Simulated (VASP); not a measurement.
Input of a VASP 6.6.1 run:

The input INCAR:

```
SYSTEM = Mn3CuN
PREC = Accurate
ENCUT = 520
EDIFF = 1E-6
ISMEAR = -1
SIGMA = 0.1
LREAL = .False.
LASPH = .True.
NELM = 150
ALGO = Normal
ISIF = 2
LWAVE = .False.
LCHARG = .True.
ISPIN = 2
MAGMOM = 4 4 4 0 0
LORBIT = 11
LMAXMIX = 4
LDAU = .True.
LDAUTYPE = 1
LDAUL = 2 -1 -1
LDAUU = 2.9 0 0
LDAUJ = 0.9 0 0
LDAUPRINT = 1
GGA = PS
LELF = .True.
LVHAR = .True.
NBANDS = 40
```

The input KPOINTS:

```
Automatic mesh
0
Gamma
  6 6 6
  0 0 0
```

File POSCAR:

```
Mn3CuN
1.0
    3.8288470000      0.0000000000      0.0000000000
    0.0000000000      3.8288470000      0.0000000000
    0.0000000000      0.0000000000      3.8288470000
Mn Cu N
3 1 1
Direct
    0.0000000000      0.5000000000      0.5052235046
    0.5000000000      0.5000000000      0.0000000000
    0.5000000000      0.0000000000      0.5000000000
    0.0000000000      0.0000000000      0.0000000000
    0.5000000000      0.5000000000      0.5000000000
```

Potentials or basis: VASP PAW PBE potentials, release 64 (Mn_pv, Cu, N).

Launch:

```bash
$ cat potpaw_PBE.64/Mn_pv/POTCAR potpaw_PBE.64/Cu/POTCAR potpaw_PBE.64/N/POTCAR > POTCAR
$ mpirun -np 1 vasp_std > vasp.out
```

(1) Estimate the net moment.

(2) What does it give for the pressure?

(3) What does it give for the largest force?

(4) Estimate the site moments.

Results:

(1) 10.31 μB per cell.

(2) 11.6 GPa.

(3) 0.151 eV/Å.

(4) Mn +3.42; Cu +0.08; N -0.08 μB.

Caveat: the cell stands under pressure; the PAW data sets were made with another functional, which shifts forces and pressure a little; the run started ferromagnetic, and an antiferromagnetic order may lie lower in energy.

Cost: the PBEsol+U single point behind this (5 atoms in its input) took 4.3 min of wall time on one MPI rank of Intel Xeon Platinum 8259CL (Skylake/Cascade Lake). The host was shared with other jobs, which can slow a run.
